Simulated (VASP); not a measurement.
# WSe2 in VASP: single point with PBEsol+D4

Aim: the single point of WSe2 with PBEsol+D4.

All numbers are computed with VASP 6.6.1; they aren't measurements. Logs are shortened: lines on timing, memory, paths and dates and some standing lists are left out, and cuts for length are marked.

**1. The cell of the first run**

The cell holds a slab with vacuum, 3 atoms: a = 3.250 Å, b = 3.250 Å, c = 27.723 Å, α = 90.00°, β = 90.00°, γ = 120.00°.

**2. Single point, PBEsol+D4**

Contents of INCAR:

```
SYSTEM = WSe2
ALGO = Normal
DIPOL = 0.5 0.5 0.648
EDIFF = 1E-6
ENCUT = 400
GGA = PS
GGA_COMPAT = .FALSE.
IDIPOL = 3
ISIF = 2
ISMEAR = 0
IVDW = 13
LASPH = .TRUE.
LCHARG = .FALSE.
LDIPOL = .TRUE.
LREAL = .FALSE.
LWAVE = .FALSE.
NBANDS = 20
NELM = 120
NELMDL = -8
PREC = Accurate
SIGMA = 0.04
```

Contents of KPOINTS:

```
k-points
0
G
  12 12 1
  0 0 0
```

Contents of POSCAR:

```
WSe2
1.0
    3.2499138254      0.0000000000      0.0000000000
   -1.6249569127      2.8145079329      0.0000000000
    0.0000000000      0.0000000000     27.7228605917
Se W
2 1
Direct
    0.3333333333      0.6666666667      0.5857593861
    0.3333333333      0.6666666667      0.7099040279
    0.6666666667      0.3333333333      0.6493676623
```

Potentials or basis: VASP PAW PBE potentials, release 64 (Se, W_sv).

Launch:

```sh
$ cat potpaw_PBE.64/Se/POTCAR potpaw_PBE.64/W_sv/POTCAR > POTCAR
$ mpirun -np 1 vasp_std > vasp.out
```

OUTCAR:

```text
SYSTEM = WSe2
   EDIFF = 1E-6
   ENCUT = 400
   GGA = PS
   ISIF = 2
   ISMEAR = 0
   IVDW = 13
   LASPH = .TRUE.
   LREAL = .FALSE.
   NELM = 120
   NELMDL = -8
   PREC = Accurate

 ion  position               nearest neighbor table
   1  0.333  0.667  0.586-   3 2.57   3 2.57   3 2.57
   2  0.333  0.667  0.710-   3 2.52   3 2.52   3 2.52
   3  0.667  0.333  0.649-   2 2.52   2 2.52   2 2.52   1 2.57   1 2.57   1 2.57

  LATTYP: Found a hexagonal cell.
 ALAT       =     3.2499138254
 C/A-ratio  =     8.5303371354

  Lattice vectors:

 A1 = (   3.2499138254,   0.0000000000,   0.0000000000)
 A2 = (  -1.6249569127,   2.8145079329,   0.0000000000)
 A3 = (   0.0000000000,   0.0000000000,  27.7228605917)

Analysis of symmetry for initial positions (statically):
=====================================================================
 Subroutine PRICEL returns:
 Original cell was already a primitive cell.

 Routine SETGRP: Setting up the symmetry group for a
 hexagonal supercell.

 Subroutine GETGRP returns: Found  6 space group operations
 (whereof  6 operations were pure point group operations)
 out of a pool of 24 trial point group operations.

The static configuration has the point symmetry C_3v.

Analysis of symmetry for dynamics (positions and initial velocities):
=====================================================================
 Subroutine PRICEL returns:
 Original cell was already a primitive cell.

 Routine SETGRP: Setting up the symmetry group for a
 hexagonal supercell.

 Subroutine GETGRP returns: Found  6 space group operations
 (whereof  6 operations were pure point group operations)
 out of a pool of 24 trial point group operations.

The dynamic configuration has the point symmetry C_3v.

 Subroutine INISYM returns: Found  6 space group operations
 (whereof  6 operations are pure point group operations),
 and found     1 'primitive' translations

----------------------------------------------------------------------------------------

                                     Primitive cell

  volume of cell :     253.5785

  direct lattice vectors                    reciprocal lattice vectors
     3.249913825  0.000000000  0.000000000     0.307700466  0.177650947  0.000000000
[... 83 lines left out ...]
   LREAL  =      F    real-space projection
   EDIFFG = 0.1E-04   stopping-criterion for IOM
   NSW    =      0    number of steps for IOM
   IBRION =     -1    ionic relax: 0-MD 1-quasi-New 2-CG
   NFREE  =      0    steps in history (QN), initial steepest desc. (CG)
   ISIF   =      2    stress and relaxation
   ISYM   =      2    0-nonsym 1-usesym 2-fastsym
   POTIM  = 0.5000    time-step for ionic-motion
   TEBEG  =    0.0;   TEEND  =   0.0 temperature during run
   PSTRESS=    0.0 pullay stress
   NELECT =      26.0000    total number of electrons
   NUPDOWN=      -1.0000    fix difference up-down
   EMIN   =  10.00;   EMAX   =-10.00  energy-range for DOS
   EFERMI =   0.00;   METHOD = LEGACY
   ISMEAR =     0;   SIGMA  =   0.04  broadening in eV -4-tet -1-fermi 0-gaus
   EFERMI_NEDOS =   21; number of points for ismear=-14 and -15
   IALGO  =     38    algorithm
   IMIX   =      4    mixing-type and parameters
     AMIX     =   0.40;   BMIX     =  1.00
     AMIX_MAG =   1.60;   BMIX_MAG =  1.00
  volume/ion in A,a.u.               =      84.53       570.41
  Fermi-wavevector in a.u.,A,eV,Ry     =   0.766235  1.447974  7.988193  0.587116
  Thomas-Fermi vector in A             =   1.866529
   LORBIT       =      0    0 simple, 1 ext, 2 COOP (PROOUT), +10 PAW based schemes
   GGA     = PS    functional components
   LHFCALC =     F    Hartree Fock is set to
   AEXX    =    0.0000 exact exchange contribution
   IVDW    =    13    specifies the selected vdW correction
   LEPSILON=     F    determine dielectric tensor
   LRPA    =     F    only Hartree local field effects (RPA)
 non-spin polarized calculation
 Gauss-broadening in eV      SIGMA  =   0.04
  energy-cutoff  :      400.00
  volume of cell :      253.58
 maximum number of plane-waves:      4643
 NGX is ok and might be reduce to    24
   NGX = 11   NGY = 11   NGZ = 91

 dipolmoment           0.000000      0.000000     -0.000926 electrons x Angstroem

 number of electron      26.0000001 magnetization

 dipolmoment           0.000000      0.000000      0.003131 electrons x Angstroem

 Free energy of the ion-electron system (eV)
  ---------------------------------------------------
  ext. energy  EPLUGINS =         0.00000000
  ---------------------------------------------------
  free energy    TOTEN  =       -23.18157499 eV

  energy without entropy =      -23.18157499  energy(sigma->0) =      -23.18157499

 E-fermi :  -2.0764     XC(G=0):  -2.9733

 val. band max:       -2.4502848834   @ k =   0.3333   0.3333   0.0000
 cond. band min:      -0.9501417088   @ k =   0.1667   0.1667   0.0000
 fundamental gap:      1.5001431747
 Fermi energy:        -2.0764401238

 k-point     1 :       0.0000    0.0000    0.0000
  band No.  band energies     occupation
      1     -76.4257      2.00000
      2     -40.6900      2.00000
      3     -40.5074      2.00000
      4     -40.5074      2.00000
      5     -17.2973      2.00000
      6     -16.1247      2.00000
[... 426 lines left out ...]
     19       4.1233      0.00000
     20       6.1731      0.00000

------------------------ aborting loop because EDIFF is reached ----------------------------------------

 vacuum level on the upper side and lower side of the slab       (xc-potential included)         0.023        -0.037

  DFT-D4 for vdW energy calculation

  Edisp (eV):   -0.57928

  FORCE on cell =-STRESS in cart. coord.  units (eV):
  Direction    XX          YY          ZZ          XY          YZ          ZX
  --------------------------------------------------------------------------------------
  -------------------------------------------------------------------------------------
  Total      -0.73744    -0.73744    -2.28722     0.00000    -0.00000    -0.00000
  in kB      -4.65936    -4.65936   -14.45126     0.00000    -0.00000    -0.00000
  external pressure =       -7.92 kB  Pullay stress =        0.00 kB

 VOLUME and BASIS-vectors are now :
 -----------------------------------------------------------------------------
  energy-cutoff  :      400.00
  volume of cell :      253.58
      direct lattice vectors                 reciprocal lattice vectors
     3.249913825  0.000000000  0.000000000     0.307700466  0.177650947  0.000000000
    -1.624956913  2.814507933  0.000000000     0.000000000  0.355301894  0.000000000
     0.000000000  0.000000000 27.722860592     0.000000000  0.000000000  0.036071314

 POSITION                                       TOTAL-FORCE (eV/Angst)
 -----------------------------------------------------------------------------------
     -0.00000      1.87634     16.23893        -0.000000      0.000000      1.227825
     -0.00000      1.87634     19.68057         0.000000      0.000000     -0.061001
      1.62496      0.93817     18.00233        -0.000000     -0.000000     -1.166825
 -----------------------------------------------------------------------------------
    total drift:                               -0.000000      0.000000     -0.000118

  FREE ENERGIE OF THE ION-ELECTRON SYSTEM (eV)
  ---------------------------------------------------
  free  energy   TOTEN  =       -23.7608502694 eV

  energy  without entropy=      -23.7608502694  energy(sigma->0) =      -23.76085027

 vacuum level on the upper side and lower side of the slab         2.640         2.578
```

OSZICAR:

```text
N       E                     dE             d eps       ncg     rms          rms(c)
DAV:   1     0.155550059921E+03    0.15555E+03   -0.11763E+04   928   0.811E+02
DAV:   2    -0.102238997051E+02   -0.16577E+03   -0.16211E+03  1056   0.202E+02
DAV:   3    -0.239928583256E+02   -0.13769E+02   -0.13702E+02  1052   0.588E+01
[... 18 lines left out ...]
DAV:  22    -0.231815551202E+02   -0.30368E-04   -0.10652E-06   784   0.293E-03    0.824E-04
DAV:  23    -0.231815642380E+02   -0.91178E-05   -0.16678E-07   760   0.131E-03    0.580E-04
DAV:  24    -0.231815723282E+02   -0.80902E-05   -0.26862E-07   772   0.142E-03    0.454E-04
DAV:  25    -0.231815740824E+02   -0.17542E-05   -0.33070E-08   652   0.622E-04    0.213E-04
DAV:  26    -0.231815749860E+02   -0.90361E-06   -0.18948E-08   576   0.328E-04
   1 F= -.23760850E+02 E0= -.23760850E+02  d E =-.363543E-41
```

stdout:

```text
POSCAR found type information on POSCAR SeW
 POSCAR found :  2 types and       3 ions
 scaLAPACK will be used
 -----------------------------------------------------------------------------
|                                                                             |
|                                                                             |
|     You enforced a specific xc type in the INCAR file but a different       |
|     I HOPE YOU KNOW WHAT YOU ARE DOING!                                     |
|                                                                             |
 -----------------------------------------------------------------------------

 LDA part: xc-table for (Slater+PW92), standard interpolation
 POSCAR, INCAR and KPOINTS ok, starting setup
 FFT: planning ... GRIDC
 FFT: planning ... GRID_SOFT
 FFT: planning ... GRID
 WAVECAR not read
 entering main loop
```

It took 84 s on 1 thread of Intel Xeon (Emerald Rapids), shared host; peak memory 0.34 GiB.

What came out:

- Free energy: -23.7609 eV
- Largest force: 1.228 eV/Å
- Band gap on the k mesh: 1.50 eV (least direct gap 1.86 eV)
- Dispersion energy per atom: -0.193 eV

Forces on the atoms (eV/Å):
```
Se   0.000  0.000  1.228
Se   0.000  0.000 -0.061
W    0.000  0.000 -1.167
```

Levels at points of the mesh, in eV from the valence-band top:
| k point | band 11 | band 12 | band 13 | band 14 | band 15 | band 16 |
| --- | --- | --- | --- | --- | --- | --- |
| (0.00, 0.00, 0.00) | -0.95 | -0.95 | -0.60 | 3.01 | 3.01 | 3.26 |
| (0.50, 0.00, 0.00) | -2.34 | -1.05 | -0.68 | 2.64 | 2.80 | 3.64 |

Caveat: the PAW data sets were made with another functional, which shifts forces and pressure a little; spin-orbit coupling is left out, which moves the levels of the heavy elements.
